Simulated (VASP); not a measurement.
# TiO2 (P4_2/mnm) in VASP: further runs

TiO2 is run at these levels: LDA; tasks: single point.

Program: VASP 6.6.1. These are calculated values, not measurements. Logs are shortened: lines on timing, memory, paths and dates and some standing lists are left out, and cuts for length are marked.

**1. The cell of the first run**

It takes space group P4_2/mnm (No. 136, tetragonal). The conventional cell has a = 4.554 Å, b = 4.554 Å, c = 2.911 Å, α = 90.00°, β = 90.00°, γ = 90.00°. Within 2.5 Å of Ti (site symmetry mmm) lie 6 O at 1.92 to 1.96 Å. Within 2.6 Å of O (site symmetry m2m) lie 3 Ti at 1.92 to 1.96 Å and 1 O at 2.51 Å.

**2. Single point, LDA**

Input file INCAR:

```
PREC = Accurate
ENCUT = 600
EDIFF = 1E-6
ISMEAR = 0
SIGMA = 0.1
LREAL = False
LASPH = True
NELM = 120
ALGO = Normal
ISIF = 2
LWAVE = False
LCHARG = False
GGA = CA
NBANDS = 33
GGA_COMPAT = False
```

Input file KPOINTS:

```
Automatic mesh
0
Gamma
  4 4 6
```

Input file POSCAR:

```
TiO2
1.0
    4.5541804824      0.0000000000      0.0000000000
    0.0000000000      4.5541804824      0.0000000000
    0.0000000000      0.0000000000      2.9107153518
Ti O
2 4
Direct
    0.0000000000      0.0000000000      0.0000000000
    0.5000000000      0.5000000000      0.5000000000
    0.6950000000      0.6950000000      0.0000000000
    0.3050000000      0.3050000000      0.0000000000
    0.8050000000      0.1950000000      0.5000000000
    0.1950000000      0.8050000000      0.5000000000
```

Potentials or basis: VASP PAW LDA potentials, release 64 (Ti_sv, O).

Started as:

```console
$ cat potpaw_LDA.64/Ti_sv/POTCAR potpaw_LDA.64/O/POTCAR > POTCAR
$ mpirun -np 1 vasp_std > vasp.out
```

OUTCAR:

```text
PREC = Accurate
   ENCUT = 600
   EDIFF = 1E-6
   ISMEAR = 0
   LREAL = False
   LASPH = True
   NELM = 120
   ISIF = 2
   GGA = CA

 ion  position               nearest neighbor table
   1  0.000  0.000  0.000-   5 1.92   6 1.92   5 1.92   6 1.92   3 1.96   4 1.96
   2  0.500  0.500  0.500-   3 1.92   4 1.92   3 1.92   4 1.92   5 1.96   6 1.96
   3  0.695  0.695  0.000-   2 1.92   2 1.92   1 1.96
   4  0.305  0.305  0.000-   2 1.92   2 1.92   1 1.96
   5  0.805  0.195  0.500-   1 1.92   1 1.92   2 1.96
   6  0.195  0.805  0.500-   1 1.92   1 1.92   2 1.96

  LATTYP: Found a simple tetragonal cell.
 ALAT       =     4.5541804824
 C/A-ratio  =     0.6391304348

  Lattice vectors:

 A1 = (   4.5541804824,   0.0000000000,   0.0000000000)
 A2 = (   0.0000000000,   4.5541804824,   0.0000000000)
 A3 = (   0.0000000000,   0.0000000000,   2.9107153518)

Analysis of symmetry for initial positions (statically):
=====================================================================
 Subroutine PRICEL returns:
 Original cell was already a primitive cell.

 Routine SETGRP: Setting up the symmetry group for a
 simple tetragonal supercell.

 Subroutine GETGRP returns: Found 16 space group operations
 (whereof  8 operations were pure point group operations)
 out of a pool of 16 trial point group operations.

The static configuration has the point symmetry D_2h.
 The point group associated with its full space group is D_4h.

Analysis of symmetry for dynamics (positions and initial velocities):
=====================================================================
 Subroutine PRICEL returns:
 Original cell was already a primitive cell.

 Routine SETGRP: Setting up the symmetry group for a
 simple tetragonal supercell.

 Subroutine GETGRP returns: Found 16 space group operations
 (whereof  8 operations were pure point group operations)
 out of a pool of 16 trial point group operations.

The dynamic configuration has the point symmetry D_2h.
 The point group associated with its full space group is D_4h.

 Subroutine INISYM returns: Found 16 space group operations
 (whereof  8 operations are pure point group operations),
 and found     1 'primitive' translations

----------------------------------------------------------------------------------------

                                     Primitive cell

  volume of cell :      60.3699

  direct lattice vectors                    reciprocal lattice vectors
     4.554180482  0.000000000  0.000000000     0.219578474  0.000000000  0.000000000
     0.000000000  4.554180482  0.000000000     0.000000000  0.219578474  0.000000000
     0.000000000  0.000000000  2.910715352     0.000000000  0.000000000  0.343558156

  length of vectors
     4.554180482  4.554180482  2.910715352     0.219578474  0.219578474  0.343558156

  position of ions in fractional coordinates (direct lattice)
     0.000000000  0.000000000  0.000000000
     0.500000000  0.500000000  0.500000000
     0.695000000  0.695000000  0.000000000
     0.305000000  0.305000000  0.000000000
     0.805000000  0.195000000  0.500000000
     0.195000000  0.805000000  0.500000000

  ion indices of the primitive-cell ions
   primitive index   ion index
                 1           1
                 2           2
                 3           3
                 4           4
                 5           5
                 6           6

----------------------------------------------------------------------------------------

 KPOINTS: Automatic mesh

Automatic generation of k-mesh.
 Grid dimensions read from file:
 generate k-points for:    4    4    6

 Generating k-lattice:

  Cartesian coordinates                     Fractional coordinates (reciprocal lattice)
     0.054894618  0.000000000  0.000000000     0.250000000  0.000000000  0.000000000
     0.000000000  0.054894618  0.000000000     0.000000000  0.250000000  0.000000000
     0.000000000  0.000000000  0.057259693     0.000000000  0.000000000  0.166666667

  Length of vectors
     0.054894618  0.054894618  0.057259693

  Shift w.r.t. Gamma in fractional coordinates (k-lattice)
     0.000000000  0.000000000  0.000000000

 Subroutine IBZKPT returns following result:
 ===========================================

 Found     24 irreducible k-points:

 Following reciprocal coordinates:
            Coordinates               Weight
  0.000000  0.000000  0.000000      1.000000
  0.250000  0.000000  0.000000      4.000000
  0.500000  0.000000  0.000000      2.000000
  0.250000  0.250000  0.000000      4.000000
  0.500000  0.250000  0.000000      4.000000
  0.500000  0.500000  0.000000      1.000000
[... 16 lines left out ...]
  0.500000  0.250000  0.500000      4.000000
  0.500000  0.500000  0.500000      1.000000
   k-points           NKPTS =     24   k-points in BZ     NKDIM =     24   number of bands    NBANDS=     33
   number of dos      NEDOS =    301   number of ions     NIONS =      6
   total plane-waves  NPLWV =  31104
   dimension x,y,z NGX =    36 NGY =   36 NGZ =   24
   dimension x,y,z NGXF=    72 NGYF=   72 NGZF=   48
   ions per type =               2   4
   NGX,Y,Z   is equivalent  to a cutoff of  13.14, 13.14, 13.71 a.u.
   NGXF,Y,Z  is equivalent  to a cutoff of  26.28, 26.28, 27.42 a.u.
 SYSTEM =  unknown system
   PREC   = accura    normal or accurate (medium, high low for compatibility)
   ISTART =      0    job   : 0-new  1-cont  2-samecut
   ICHARG =      2    charge: 1-file 2-atom 10-const
   ISPIN  =      1    spin polarized calculation?
   LNONCOLLINEAR =      F non collinear calculations
   LSORBIT =      F    spin-orbit coupling
   LASPH  =      T    aspherical Exc in radial PAW
   ENCUT  =  600.0 eV  44.10 Ry    6.64 a.u.   9.10  9.10  5.81*2*pi/ulx,y,z
   NELM   =    120;   NELMIN=  2; NELMDL= -5     # of ELM steps
   EDIFF  = 0.1E-05   stopping-criterion for ELM
   LREAL  =      F    real-space projection
   EDIFFG = 0.1E-04   stopping-criterion for IOM
   NSW    =      0    number of steps for IOM
   IBRION =     -1    ionic relax: 0-MD 1-quasi-New 2-CG
   NFREE  =      0    steps in history (QN), initial steepest desc. (CG)
   ISIF   =      2    stress and relaxation
   ISYM   =      2    0-nonsym 1-usesym 2-fastsym
   POTIM  = 0.5000    time-step for ionic-motion
   TEBEG  =    0.0;   TEEND  =   0.0 temperature during run
   PSTRESS=    0.0 pullay stress
   NELECT =      48.0000    total number of electrons
   NUPDOWN=      -1.0000    fix difference up-down
   EMIN   =  10.00;   EMAX   =-10.00  energy-range for DOS
   EFERMI =   0.00;   METHOD = LEGACY
   ISMEAR =     0;   SIGMA  =   0.10  broadening in eV -4-tet -1-fermi 0-gaus
   EFERMI_NEDOS =   21; number of points for ismear=-14 and -15
   IALGO  =     38    algorithm
   IMIX   =      4    mixing-type and parameters
     AMIX     =   0.40;   BMIX     =  1.00
     AMIX_MAG =   1.60;   BMIX_MAG =  1.00
  volume/ion in A,a.u.               =      10.06        67.90
  Fermi-wavevector in a.u.,A,eV,Ry     =   1.516638  2.866030 31.295983  2.300190
  Thomas-Fermi vector in A             =   2.626001
   LORBIT       =      0    0 simple, 1 ext, 2 COOP (PROOUT), +10 PAW based schemes
   GGA     = CA    functional components
   LHFCALC =     F    Hartree Fock is set to
   AEXX    =    0.0000 exact exchange contribution
   IVDW    =     0    specifies the selected vdW correction
   LEPSILON=     F    determine dielectric tensor
   LRPA    =     F    only Hartree local field effects (RPA)
 non-spin polarized calculation
 Gauss-broadening in eV      SIGMA  =   0.10
  energy-cutoff  :      600.00
  volume of cell :       60.37
 maximum number of plane-waves:      2040
   NGX = 19   NGY = 19   NGZ = 11

 number of electron      48.0000014 magnetization

 Free energy of the ion-electron system (eV)
  ---------------------------------------------------
  ext. energy  EPLUGINS =         0.00000000
  ---------------------------------------------------
  free energy    TOTEN  =       -58.78228294 eV

  energy without entropy =      -58.78228294  energy(sigma->0) =      -58.78228294

 E-fermi :   5.3464     XC(G=0): -12.1664

 val. band max:        4.8768005409   @ k =   0.0000   0.0000   0.0000
 cond. band min:       6.7553960489   @ k =   0.0000   0.0000   0.0000
 fundamental gap:      1.8785955081
 Fermi energy:         5.3463731222

 k-point     1 :       0.0000    0.0000    0.0000
  band No.  band energies     occupation
      1     -51.1583      2.00000
      2     -51.1364      2.00000
      3     -27.9062      2.00000
      4     -27.9062      2.00000
      5     -27.7081      2.00000
      6     -27.7081      2.00000
[... 25 lines left out ...]
     32      11.8697      0.00000
     33      11.8703      0.00000

 k-point     2 :       0.2500    0.0000    0.0000
  band No.  band energies     occupation
      1     -51.1551      2.00000
      2     -51.1396      2.00000
      3     -27.8832      2.00000
      4     -27.8811      2.00000
      5     -27.7361      2.00000
      6     -27.7339      2.00000
[... 25 lines left out ...]
     32      11.6713      0.00000
     33      11.7066      0.00000

 k-point     3 :       0.5000    0.0000    0.0000
  band No.  band energies     occupation
      1     -51.1473      2.00000
      2     -51.1473      2.00000
      3     -27.8421      2.00000
      4     -27.8421      2.00000
      5     -27.7779      2.00000
      6     -27.7779      2.00000
[... 25 lines left out ...]
     32      11.2879      0.00000
     33      11.4920      0.00000

 k-point     4 :       0.2500    0.2500    0.0000
  band No.  band energies     occupation
      1     -51.1528      2.00000
      2     -51.1418      2.00000
      3     -27.9142      2.00000
      4     -27.8427      2.00000
      5     -27.7773      2.00000
      6     -27.7033      2.00000
[... 673 lines left out ...]
     32      11.0416      0.00000
     33      11.3559      0.00000

 k-point    23 :       0.5000    0.2500    0.5000
  band No.  band energies     occupation
      1     -51.0939      2.00000
      2     -51.0939      2.00000
      3     -28.2050      2.00000
      4     -28.2050      2.00000
      5     -27.7277      2.00000
      6     -27.7277      2.00000
[... 25 lines left out ...]
     32      10.4732      0.00000
     33      12.0400      0.00000

 k-point    24 :       0.5000    0.5000    0.5000
  band No.  band energies     occupation
      1     -51.0938      2.00000
      2     -51.0938      2.00000
      3     -28.1983      2.00000
      4     -28.1983      2.00000
      5     -27.7348      2.00000
      6     -27.7348      2.00000
[... 25 lines left out ...]
     32      11.0961      0.00000
     33      11.3430      0.00000

------------------------ aborting loop because EDIFF is reached ----------------------------------------

  FORCE on cell =-STRESS in cart. coord.  units (eV):
  Direction    XX          YY          ZZ          XY          YZ          ZX
  --------------------------------------------------------------------------------------
  -------------------------------------------------------------------------------------
  Total        0.3055978      0.3055978      0.9599593      0.0000000      0.0000000      0.0000000
  in kB        8.1103688      8.1103688     25.4767011      0.0000000      0.0000000      0.0000000
  external PRESSURE =      13.8991462 kB  Pullay stress =       0.0000000 kB

 VOLUME and BASIS-vectors are now :
 -----------------------------------------------------------------------------
  energy-cutoff  :      600.00
  volume of cell :       60.37
      direct lattice vectors                 reciprocal lattice vectors
     4.554180482  0.000000000  0.000000000     0.219578474  0.000000000  0.000000000
     0.000000000  4.554180482  0.000000000     0.000000000  0.219578474  0.000000000
     0.000000000  0.000000000  2.910715352     0.000000000  0.000000000  0.343558156

 POSITION                                       TOTAL-FORCE (eV/Angst)
 -----------------------------------------------------------------------------------
      0.00000      0.00000      0.00000         0.000000      0.000000      0.000000
      2.27709      2.27709      1.45536         0.000000      0.000000      0.000000
      3.16516      3.16516      0.00000         0.134954      0.134954     -0.000000
      1.38903      1.38903      0.00000        -0.134954     -0.134954      0.000000
      3.66612      0.88807      1.45536        -0.134954      0.134954     -0.000000
      0.88807      3.66612      1.45536         0.134954     -0.134954      0.000000
 -----------------------------------------------------------------------------------
    total drift:                                0.000000      0.000000      0.000000

  FREE ENERGIE OF THE ION-ELECTRON SYSTEM (eV)
  ---------------------------------------------------
  free  energy   TOTEN  =       -58.7822829423 eV

  energy  without entropy=      -58.7822829423  energy(sigma->0) =      -58.78228294
```

Run time: 24 s. Hardware: 1 thread of Intel Xeon 6975P-C (Granite Rapids), shared host; peak memory 0.18 GiB.

What came out:

| Item | Value |
| --- | --- |
| Free energy | -58.7823 eV |
| Pressure | 1.4 GPa |
| Largest force | 0.191 eV/Å |
| Band gap on the k mesh | 1.88 eV |

Forces in eV/Å, atoms in the order of the input:
```
Ti   0.000  0.000  0.000
Ti   0.000  0.000  0.000
O    0.135  0.135  0.000
O   -0.135 -0.135  0.000
O   -0.135  0.135  0.000
O    0.135 -0.135  0.000
```

(Continued in part 2 of 2.)
